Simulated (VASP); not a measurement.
**Li2O: single point with r2SCAN**

Li2O:

```
O Li
1.0
     0.00000    2.34226    2.34226
     2.34226    0.00000    2.34226
     2.34226    2.34226    0.00000
O Li
1 2
Direct
  0.00000 0.00000 0.00000
  0.25000 0.25000 0.25000
  0.75000 0.75000 0.75000
```

This cell differs from its parent crystal: volume scaled by 1.02.

| Property | Result |
| --- | --- |
| Program | VASP 6.6.1 |
| Task | single point |
| Functional | r2SCAN |
| Potentials or basis | VASP PAW PBE potentials, release 64 (O, Li_sv) |
| Cutoff | 830 eV |
| k mesh | 10 × 10 × 10 |
| Occupations | fermi-dirac, width 0.05 eV |
| Spin | no spin polarisation |
| Dipole correction | no |
| Further INCAR settings | ALGO = Normal; EDIFF = 1e-06; NBANDS = 13 |

| Property | Result |
| --- | --- |
| Pressure | -6.2 GPa |
| Band gap on the k mesh | 5.58 eV, indirect (least direct gap 5.74 eV) |

Levels at points of the mesh, in eV from the valence-band top:
```csv
k point,band 3,band 4,band 5,band 6,band 7,band 8,band 9,band 10
"(0.00, 0.00, 0.00)",-16.31,0.00,0.00,0.00,5.74,12.83,12.83,12.83
"(0.50, 0.00, 0.00)",-16.11,-2.63,-0.42,-0.42,9.78,10.37,12.80,12.80
"(0.50, 0.50, 0.00)",-16.06,-1.55,-1.31,-1.31,5.58,14.32,14.32,15.39
```

Wall time 50 s on 1 thread of Intel(R) Xeon(R) 6975P-C (Granite Rapids) (shared host), peak memory 0.18 GiB.

Caveat: the PAW data sets were made with another functional, which shifts forces and pressure a little. A k mesh can miss the band edges.
